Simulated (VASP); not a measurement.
Write the native input for VASP 6.6.1 that does the following.

| Quantity | Value |
| --- | --- |
| Task | single point |
| Functional | PBE |
| Potentials or basis | VASP PAW PBE potentials, release 64 (Nb_sv, Sn_d) |
| Cutoff | 590 eV |
| k mesh | 6 × 6 × 6 |
| Occupations | gaussian, width 0.05 eV |
| Spin | no spin polarisation |
| Dipole correction | no |
| Second try | not_converged |
| Further INCAR settings | ALGO = All; EDIFF = 1e-06; NBANDS = 63 |

The structure of Nb3Sn lies in POSCAR:

```
Nb3Sn
1.0
    5.2463938573      0.0000000000      0.0000000000
    0.0000000000      5.2463938573      0.0000000000
    0.0000000000      0.0000000000      5.2463938573
Nb Sn
6 2
Direct
    0.2500000000      0.0000000000      0.5000000000
    0.5000000000      0.7500000000      0.0000000000
    0.7500000000      0.0000000000      0.5000000000
    0.5000000000      0.2500000000      0.0000000000
    0.0000000000      0.5000000000      0.7500000000
    0.0000000000      0.5000000000      0.2500000000
    0.0000000000      0.0000000000      0.0000000000
    0.5000000000      0.5000000000      0.5000000000
```

The input as run:

INCAR

```
PREC = Accurate
ENCUT = 590
EDIFF = 1E-6
ISMEAR = 0
SIGMA = 0.05
LREAL = False
LASPH = True
NELM = 300
ALGO = All
ISIF = 2
LWAVE = False
LCHARG = False
GGA = PE
NBANDS = 63
GGA_COMPAT = False
ISEARCH = 1
KPAR = 4
```

KPOINTS

```
Automatic mesh
0
Gamma
  6 6 6
```

Potentials or basis: VASP PAW PBE potentials, release 64 (Nb_sv, Sn_d).

The run is started by

```bash
$ cat potpaw_PBE.64/Nb_sv/POTCAR potpaw_PBE.64/Sn_d/POTCAR > POTCAR
$ mpirun -np 4 vasp_std > vasp.out
```

It gave:

The pressure is 7.0 GPa. The band gap on the k mesh is zero (bands 53 and 54 overlap by 0.59 eV).

Caveat: the cell stands under pressure; spin-orbit coupling is left out, which moves the levels of the heavy elements.

Run time: 2.2 min on 4 MPI ranks on Intel(R) Xeon(R) Platinum 8259CL CPU @ 2.50GHz (Skylake/Cascade Lake), on a shared host, peak memory 0.53 GiB a rank.
